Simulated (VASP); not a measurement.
# Ga in VASP: single point with PBE

Aim: the single point of Ga with PBE.

Everything below comes from runs of VASP 6.6.1. Logs are shortened: lines on timing, memory, paths and dates and some standing lists are left out, and cuts for length are marked.

### 1 The cell of the first run

The cell holds a slab with vacuum, 4 atoms: a = 2.828 Å, b = 3.385 Å, c = 15.680 Å, α = 90.00°, β = 90.00°, γ = 86.82°.

### 2 Single point, PBE

The input, INCAR:

```
SYSTEM = Ga
ALGO = Normal ; EDIFF = 1E-6
ENCUT = 400 ; GGA = PE
GGA_COMPAT = .FALSE. ; ISIF = 2
ISMEAR = -1 ; LASPH = .TRUE.
LCHARG = .FALSE. ; LREAL = .FALSE.
LWAVE = .FALSE. ; NBANDS = 34
NELM = 120 ; NELMDL = -8
PREC = Accurate ; SIGMA = 0.1
```

The input, KPOINTS:

```
k-points
0
G
  5 4 1
  0 0 0
```

The input, POSCAR:

```
Ga
1.0
   -2.8276440000      0.0000000000      0.0000000000
   -0.1877770000      3.3801760000      0.0000000000
    0.0000000000      0.0000000000    -15.6798870000
Ga
4
Direct
    0.5256883542      0.2177502000      0.8129059859
    0.0603863356      0.2056372213      0.5547672633
    0.0377986412      0.7148207667      0.9356852508
    0.5110525657      0.7314648705      0.6794808534
```

Potentials or basis: VASP PAW PBE potentials, release 64 (Ga_d).

Launch:

```sh
$ cat potpaw_PBE.64/Ga_d/POTCAR > POTCAR
$ mpirun -np 1 vasp_std > vasp.out
```

OUTCAR:

```text
SYSTEM = Ga
   EDIFF = 1E-6
   ENCUT = 400
   GGA = PE
   ISIF = 2
   ISMEAR = -1
   LASPH = .TRUE.
   LREAL = .FALSE.
   NELM = 120
   NELMDL = -8
   PREC = Accurate

 ion  position               nearest neighbor table
   1  0.526  0.218  0.813-   4 2.66   4 2.72   3 2.86   3 2.90
   2  0.060  0.206  0.555-   4 2.79
   3  0.038  0.715  0.936-   1 2.86   1 2.90
   4  0.511  0.731  0.679-   1 2.66   1 2.72   2 2.79

  LATTYP: Found a simple monoclinic cell.
 ALAT       =     2.8276440000
 B/A-ratio  =     5.5452125515
 C/A-ratio  =     1.1972467951
 COS(beta)  =    -0.0554669112

  Lattice vectors:

 A1 = (  -2.8276440000,   0.0000000000,   0.0000000000)
 A2 = (   0.0000000000,   0.0000000000, -15.6798870000)
 A3 = (   0.1877770000,  -3.3801760000,   0.0000000000)

Analysis of symmetry for initial positions (statically):
=====================================================================
 Subroutine PRICEL returns:
 Original cell was already a primitive cell.

 Routine SETGRP: Setting up the symmetry group for a
 simple monoclinic supercell.

 Subroutine GETGRP returns: Found  1 space group operations
 (whereof  1 operations were pure point group operations)
 out of a pool of  4 trial point group operations.

The static configuration has the point symmetry C_1 .

Analysis of symmetry for dynamics (positions and initial velocities):
=====================================================================
 Subroutine PRICEL returns:
 Original cell was already a primitive cell.

 Routine SETGRP: Setting up the symmetry group for a
 simple monoclinic supercell.

 Subroutine GETGRP returns: Found  1 space group operations
 (whereof  1 operations were pure point group operations)
 out of a pool of  4 trial point group operations.

The dynamic configuration has the point symmetry C_1 .

 Subroutine INISYM returns: Found  1 space group operations
 (whereof  1 operations are pure point group operations),
 and found     1 'primitive' translations

----------------------------------------------------------------------------------------

                                     Primitive cell

  volume of cell :     149.8673

  direct lattice vectors                    reciprocal lattice vectors
    -2.827644000  0.000000000  0.000000000    -0.353651308 -0.019646191  0.000000000
    -0.187777000  3.380176000  0.000000000     0.000000000  0.295842583  0.000000000
     0.000000000  0.000000000-15.679887000     0.000000000  0.000000000 -0.063775970

  length of vectors
     2.827644000  3.385387717 15.679887000     0.354196585  0.295842583  0.063775970

  position of ions in fractional coordinates (direct lattice)
     0.525688354  0.217750200  0.812905986
     0.060386336  0.205637221  0.554767263
     0.037798641  0.714820767  0.935685251
     0.511052566  0.731464870  0.679480853

  ion indices of the primitive-cell ions
   primitive index   ion index
                 1           1
                 2           2
                 3           3
                 4           4

----------------------------------------------------------------------------------------

 KPOINTS: k-points

Automatic generation of k-mesh.
 Grid dimensions read from file:
 generate k-points for:    5    4    1

 Generating k-lattice:

  Cartesian coordinates                     Fractional coordinates (reciprocal lattice)
    -0.070730262 -0.003929238  0.000000000     0.200000000  0.000000000  0.000000000
     0.000000000  0.073960646  0.000000000     0.000000000  0.250000000  0.000000000
     0.000000000  0.000000000 -0.063775970     0.000000000  0.000000000  1.000000000

  Length of vectors
     0.070839317  0.073960646  0.063775970

  Shift w.r.t. Gamma in fractional coordinates (k-lattice)
     0.000000000  0.000000000  0.000000000

 Subroutine IBZKPT returns following result:
 ===========================================

 Found     11 irreducible k-points:

 Following reciprocal coordinates:
            Coordinates               Weight
  0.000000  0.000000  0.000000      1.000000
  0.200000 -0.000000  0.000000      2.000000
  0.400000 -0.000000  0.000000      2.000000
  0.000000  0.250000  0.000000      2.000000
  0.200000  0.250000  0.000000      2.000000
  0.400000  0.250000  0.000000      2.000000
 -0.400000  0.250000  0.000000      2.000000
 -0.200000  0.250000  0.000000      2.000000
  0.000000  0.500000  0.000000      1.000000
  0.200000  0.500000  0.000000      2.000000
  0.400000  0.500000  0.000000      2.000000
   k-points           NKPTS =     11   k-points in BZ     NKDIM =     11   number of bands    NBANDS=     34
   number of dos      NEDOS =    301   number of ions     NIONS =      4
   total plane-waves  NPLWV =  46656
   dimension x,y,z NGX =    18 NGY =   24 NGZ =  108
   dimension x,y,z NGXF=    36 NGYF=   48 NGZF=  216
   ions per type =               4
   NGX,Y,Z   is equivalent  to a cutoff of  10.58, 11.79, 11.45 a.u.
   NGXF,Y,Z  is equivalent  to a cutoff of  21.17, 23.57, 22.90 a.u.
 SYSTEM =  Ga
   PREC   = accura    normal or accurate (medium, high low for compatibility)
   ISTART =      0    job   : 0-new  1-cont  2-samecut
   ICHARG =      2    charge: 1-file 2-atom 10-const
   ISPIN  =      1    spin polarized calculation?
   LNONCOLLINEAR =      F non collinear calculations
   LSORBIT =      F    spin-orbit coupling
   LASPH  =      T    aspherical Exc in radial PAW
   ENCUT  =  400.0 eV  29.40 Ry    5.42 a.u.   4.61  5.52 25.57*2*pi/ulx,y,z
   NELM   =    120;   NELMIN=  2; NELMDL= -8     # of ELM steps
   EDIFF  = 0.1E-05   stopping-criterion for ELM
   LREAL  =      F    real-space projection
   EDIFFG = 0.1E-04   stopping-criterion for IOM
   NSW    =      0    number of steps for IOM
   IBRION =     -1    ionic relax: 0-MD 1-quasi-New 2-CG
   NFREE  =      0    steps in history (QN), initial steepest desc. (CG)
   ISIF   =      2    stress and relaxation
   ISYM   =      2    0-nonsym 1-usesym 2-fastsym
   POTIM  = 0.5000    time-step for ionic-motion
   TEBEG  =    0.0;   TEEND  =   0.0 temperature during run
   PSTRESS=    0.0 pullay stress
   NELECT =      52.0000    total number of electrons
   NUPDOWN=      -1.0000    fix difference up-down
   EMIN   =  10.00;   EMAX   =-10.00  energy-range for DOS
   EFERMI =   0.00;   METHOD = LEGACY
   ISMEAR =    -1;   SIGMA  =   0.10  broadening in eV -4-tet -1-fermi 0-gaus
   EFERMI_NEDOS =   21; number of points for ismear=-14 and -15
   IALGO  =     38    algorithm
   IMIX   =      4    mixing-type and parameters
     AMIX     =   0.40;   BMIX     =  1.00
     AMIX_MAG =   1.60;   BMIX_MAG =  1.00
  volume/ion in A,a.u.               =      37.47       252.84
  Fermi-wavevector in a.u.,A,eV,Ry     =   1.150377  2.173898 18.005513  1.323368
  Thomas-Fermi vector in A             =   2.287041
   LORBIT       =      0    0 simple, 1 ext, 2 COOP (PROOUT), +10 PAW based schemes
   GGA     = PE    functional components
   LHFCALC =     F    Hartree Fock is set to
   AEXX    =    0.0000 exact exchange contribution
   IVDW    =     0    specifies the selected vdW correction
   LEPSILON=     F    determine dielectric tensor
   LRPA    =     F    only Hartree local field effects (RPA)
 non-spin polarized calculation
  energy-cutoff  :      400.00
  volume of cell :      149.87
 maximum number of plane-waves:      2738
   NGX =  9   NGY = 11   NGZ = 51

 number of electron      51.9999999 magnetization

 Free energy of the ion-electron system (eV)
  ---------------------------------------------------
  ext. energy  EPLUGINS =         0.00000000
  ---------------------------------------------------
  free energy    TOTEN  =       -11.01324446 eV

  energy without entropy =      -10.96161085  energy(sigma->0) =      -10.98742765

 E-fermi :   0.6350     XC(G=0):  -6.6500

 val. band max:        0.5260870783   @ k =   0.0000   0.5000   0.0000
 cond. band min:       0.6660287679   @ k =   0.0000   0.2500   0.0000
 fundamental gap:      0.1399416896
 Fermi energy:         0.6350261598

 k-point     1 :       0.0000    0.0000    0.0000
  band No.  band energies     occupation
      1     -14.3156      2.00000
      2     -14.2858      2.00000
      3     -14.2605      2.00000
      4     -14.2337      2.00000
      5     -14.2235      2.00000
      6     -14.1630      2.00000
[... 26 lines left out ...]
     33       7.2105      0.00000
     34       8.0542      0.00000

 k-point     2 :       0.2000   -0.0000    0.0000
  band No.  band energies     occupation
      1     -14.2505      2.00000
      2     -14.2199      2.00000
      3     -14.2159      2.00000
      4     -14.1736      2.00000
      5     -14.1542      2.00000
      6     -14.1387      2.00000
[... 26 lines left out ...]
     33       6.6077      0.00000
     34       6.8967      0.00000

 k-point     3 :       0.4000   -0.0000    0.0000
  band No.  band energies     occupation
      1     -14.2457      2.00000
      2     -14.1988      2.00000
      3     -14.1918      2.00000
      4     -14.1728      2.00000
      5     -14.1701      2.00000
      6     -14.1495      2.00000
[... 26 lines left out ...]
     33       7.1491      0.00000
     34       7.2770      0.00000
[... 223 lines left out ...]
 k-point    10 :       0.2000    0.5000    0.0000
  band No.  band energies     occupation
      1     -14.2242      2.00000
      2     -14.2167      2.00000
      3     -14.1711      2.00000
      4     -14.1641      2.00000
      5     -14.1537      2.00000
      6     -14.1469      2.00000
[... 26 lines left out ...]
     33       6.7348      0.00000
     34       7.2145      0.00000

 k-point    11 :       0.4000    0.5000    0.0000
  band No.  band energies     occupation
      1     -14.2511      2.00000
      2     -14.2457      2.00000
      3     -14.2277      2.00000
      4     -14.2217      2.00000
      5     -14.1831      2.00000
      6     -14.1790      2.00000
[... 26 lines left out ...]
     33       4.4057      0.00000
     34       4.5599      0.00000

------------------------ aborting loop because EDIFF is reached ----------------------------------------

  FORCE on cell =-STRESS in cart. coord.  units (eV):
  Direction    XX          YY          ZZ          XY          YZ          ZX
  --------------------------------------------------------------------------------------
  -------------------------------------------------------------------------------------
  Total       -2.4492661     -0.4569333     -0.4638518      0.3064876      0.0386645      0.1156401
  in kB      -26.1842167     -4.8849088     -4.9588712      3.2765475      0.4133477      1.2362664
  external PRESSURE =     -12.0093322 kB  Pullay stress =       0.0000000 kB

 VOLUME and BASIS-vectors are now :
 -----------------------------------------------------------------------------
  energy-cutoff  :      400.00
  volume of cell :      149.87
      direct lattice vectors                 reciprocal lattice vectors
    -2.827644000  0.000000000  0.000000000    -0.353651308 -0.019646191  0.000000000
    -0.187777000  3.380176000  0.000000000     0.000000000  0.295842583  0.000000000
     0.000000000  0.000000000-15.679887000     0.000000000  0.000000000 -0.063775970

 POSITION                                       TOTAL-FORCE (eV/Angst)
 -----------------------------------------------------------------------------------
     -1.52735      0.73603    -12.74627        -0.023020      0.074498     -0.333244
     -0.20937      0.69509     -8.69869         0.057435      0.091165     -0.179301
     -0.24111      2.41622    -14.67144         0.010784     -0.003377      0.146450
     -1.58243      2.47248    -10.65418        -0.045199     -0.162285      0.366096
 -----------------------------------------------------------------------------------
    total drift:                                0.002471      0.001025     -0.002300

  FREE ENERGIE OF THE ION-ELECTRON SYSTEM (eV)
  ---------------------------------------------------
  free  energy   TOTEN  =       -11.0132444563 eV

  energy  without entropy=      -10.9616108450  energy(sigma->0) =      -10.98742765
```

It took 89 s on 1 thread of Intel Xeon 8481C, shared host; peak memory 0.21 GiB.

What came out:

```yaml
Free_energy: -11.0132 eV
Largest_force: 0.403 eV/Å
Band_gap_on_the_k_mesh: zero (bands 26 and 27 overlap by 2.53 eV)
```

Forces in eV/Å, atoms in the order of the input:
```
Ga  -0.023  0.074 -0.333
Ga   0.057  0.091 -0.179
Ga   0.011 -0.003  0.146
Ga  -0.045 -0.162  0.366
```

Caveat: the k points lie up to 0.46 Å⁻¹ apart, too coarse for converged energies and pressures of a metal; there is no dipole correction, which matters where the two faces differ.

The gap in the log of VASP goes by the Fermi energy; the results here count the filled bands.